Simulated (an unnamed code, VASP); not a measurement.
## Ca: VASP beside the unnamed code

Contents of INCAR:

```
SYSTEM = Ca
ALGO = Normal ; EDIFF = 1E-6
EDIFFG = -0.002 ; ENCUT = 600
IBRION = 2 ; ISIF = 3
ISMEAR = 0 ; LASPH = .TRUE.
LCHARG = .FALSE. ; LREAL = .FALSE.
LWAVE = .FALSE. ; NELM = 100
NSW = 100 ; PREC = Accurate
SIGMA = 0.1
```

The input KPOINTS:

```
k-points
0
G
  14 14 14
  0 0 0
```

File POSCAR:

```
Ca
1.0
    0.0000000000      2.6688036288      2.6688036288
    2.6688036288      0.0000000000      2.6688036288
    2.6688036288      2.6688036288      0.0000000000
Ca
1
Direct
    0.0000000000      0.0000000000      0.0000000000
```

Input for the unnamed code:

```yaml
crystal:
  lattice:
    - [0.0, 2.6688036288, 2.6688036288]
    - [2.6688036288, 0.0, 2.6688036288]
    - [2.6688036288, 2.6688036288, 0.0]
  atoms:
    - { symbol: Ca, position: [0.0, 0.0, 0.0] }
basis:
  ecutwfc: 420
kpoints:
  mp_grid: { grid: [14, 14, 14] }
hamiltonian:
  xc: lda
  pseudopotentials: { kind: paw, paw: { folder: soft_1 } }
scf:
  occupations: { method: gaussian, width: 0.1 }
output:
  forces: true
  stress: true
  eigenvalues: true
relax:
  adjacent_minimum: "off"
  f_tol: 0.002
  max_steps: 80
  cell: { stress_tol: 0.02 }
```

Alike in both runs: task relaxation of cell and atoms; functional LDA; k mesh 14 × 14 × 14; occupations gaussian, width 0.1 eV; no spin polarisation.

|  | VASP | unnamed code |
| --- | --- | --- |
| version | VASP 6.6.1 | unnamed code |
| potentials or method | VASP PAW LDA potentials, release 64 (Ca_sv), cutoff 600 eV | scalar-relativistic, plane waves, PAW |
| valence electrons in the cell | 10 | 10 |

```csv
,VASP,unnamed code,unnamed code less VASP
"gap on the k mesh at the Fermi level, each at its own relaxed structure (eV)",none,none,-
relaxed volume (Å³/atom),38.02,38.02,0.000
relaxed cell length with the largest relative difference (Å),3.774,3.774,0.0000
```

LDA's correlation is that of Perdew and Zunger in VASP and of Perdew and Wang (1992) in the unnamed code. A gap of «none» marks a metal or a gap that the smearing closes.

Noted on VASP's run: the relaxation stopped at its first step, so nothing moved.

Cost of the runs:

|  | VASP | unnamed code |
| --- | --- | --- |
| wall time | not given | 1.4 s |
| run on | 1 core | 4 threads |
| processor | Intel Xeon Platinum 8559C (Emerald Rapids) | Arm Neoverse V2 |
| launch command | `mpirun -np 1 vasp_std > vasp.out` | `dft run input.yaml --threads 4 --pin off --max-ram 10240MiB --backend cpu --events-out ev --progress --plain --runs-dir out` |

Each time is that of a single run on a shared host, so it is rough. The unnamed code's time covers its whole relaxation, of 2 steps. The unnamed code was a development build. These times show the scale of the cost.
